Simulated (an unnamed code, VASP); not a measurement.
**MgSe in VASP and in the unnamed code**

Contents of INCAR:

```
SYSTEM = MgSe
PREC = Accurate
ENCUT = 600
EDIFF = 1E-6
ISMEAR = 0
SIGMA = 0.01
LREAL = .FALSE.
LASPH = .TRUE.
NELM = 120
ALGO = Normal
ISIF = 2
LWAVE = .FALSE.
LCHARG = .FALSE.
GGA = PS
NBANDS = 11
GGA_COMPAT = .FALSE.
```

Contents of KPOINTS:

```
regular mesh
0
G
  6 6 6
  0 0 0
```

Contents of POSCAR:

```
MgSe
1.0
    0.0000000000      2.9550000000      2.9550000000
    2.9550000000      0.0000000000      2.9550000000
    2.9550000000      2.9550000000      0.0000000000
Mg Se
1 1
Direct
    0.0000000000      0.0000000000      0.0000000000
    0.2500000000      0.2500000000      0.2500000000
```

Input for the unnamed code:

```yaml
crystal:
  lattice:
    - [0.0, 2.955, 2.955]
    - [2.955, 0.0, 2.955]
    - [2.955, 2.955, 0.0]
  atoms:
    - { symbol: Mg, position: [0.0, 0.0, 0.0] }
    - { symbol: Se, position: [0.25, 0.25, 0.25] }
basis:
  ecutwfc: 420
kpoints:
  mp_grid: { grid: [6, 6, 6] }
  band_path:
    path:
      - [0.0, 0.0, 0.0]
      - [0.0, 0.0, 0.0]
      - [0.0, 0.0, 0.0]
      - [0.0, 0.0, 0.0]
      - [0.0, 0.0, 0.0]
      - [0.0, 0.0, 0.0]
      - [0.0, 0.0, 0.0]
      - [0.0, 0.0, 0.0]
      - [0.0, 0.0, 0.0]
      - [0.0, 0.0, 0.0]
      - [0.0, 0.0, 0.0]
      - [0.0, 0.0, 0.0]
      - [0.0, 0.0, 0.0]
      - [0.0, 0.0, 0.0]
      - [0.0, 0.0, 0.0]
      - [0.0, 0.0, 0.0]
      - [0.0, 0.0, 0.0]
      - [0.0, 0.0, 0.0]
      - [0.0, 0.0, 0.0]
      - [0.0, 0.0, 0.0]
      - [0.0, 0.0, 0.0]
      - [0.0, 0.0, 0.0]
      - [0.0, 0.0, 0.0]
      - [0.0, 0.0, 0.0]
      - [0.0, 0.0, 0.0]
      - [0.0, 0.0, 0.0]
      - [0.3, 0.3, 0.0]
      - [0.3166666667, 0.3166666667, 0.0]
      - [0.3333333333, 0.3333333333, 0.0]
      - [0.35, 0.35, 0.0]
      - [0.3666666667, 0.3666666667, 0.0]
      - [0.3833333333, 0.3833333333, 0.0]
      - [0.4, 0.4, 0.0]
      - [0.4166666667, 0.4166666667, 0.0]
      - [0.4333333333, 0.4333333333, 0.0]
      - [0.45, 0.45, 0.0]
      - [0.4666666667, 0.4666666667, 0.0]
      - [0.4833333333, 0.4833333333, 0.0]
      - [0.5, 0.5, 0.0]
      - [0.5, 0.5, 0.5]
      - [0.5, 0.5, 0.5]
      - [0.5, 0.5, 0.5]
      - [0.5, 0.5, 0.5]
      - [0.5, 0.5, 0.5]
      - [0.5, 0.5, 0.5]
      - [0.5, 0.5, 0.5]
      - [0.5, 0.5, 0.5]
      - [0.5, 0.5, 0.5]
      - [0.5, 0.5, 0.5]
      - [0.5, 0.5, 0.5]
      - [0.5, 0.5, 0.5]
      - [0.5, 0.5, 0.5]
    npoints: 1
hamiltonian:
  xc: pbesol
  pseudopotentials: { kind: paw, paw: { folder: soft_1 } }
scf:
  occupations: { method: fixed }
  n_extra_bands: 5
output:
  eigenvalues: true
```

Alike in both runs: task single point; functional PBEsol; k mesh 6 × 6 × 6; no spin polarisation.

|  | VASP | unnamed code |
| --- | --- | --- |
| version | VASP 6.6.1 | unnamed code |
| potentials or method | VASP PAW PBE potentials, release 64 (Mg, Se), cutoff 600 eV | scalar-relativistic, plane waves, PAW |
| occupations | gaussian, width 0.01 eV | fixed |
| valence electrons in the cell | 8 | 26 |

```tsv
	VASP	unnamed code	unnamed code less VASP
gap on the k mesh at the Fermi level (eV)	2.58	2.58	-0.003
least direct gap on the mesh (eV)	2.58	2.58	-0.003
```

VASP's potentials were made for PBE, not for PBEsol, and the unnamed code warns of the same on its side. VASP's potentials hold 8 valence electrons a cell and the unnamed code's 26, so a difference there can come from the potentials and not from the codes.

Time and hardware:

|  | VASP | unnamed code |
| --- | --- | --- |
| wall time | not given | 0.41 s |
| run on | 1 core | 4 threads |
| processor | Intel Xeon 8259CL | AMD EPYC 9R45 (Zen 5) |
| launch command | `mpirun -np 1 vasp_std > vasp.out` | `dft run input.yaml --threads 4 --pin off --max-ram 10240MiB --backend cpu --events-out ev --progress --plain --runs-dir out` |

Each run was timed once on a shared host, so it is rough. A time includes anything else that the run computed. The unnamed code was a development build.
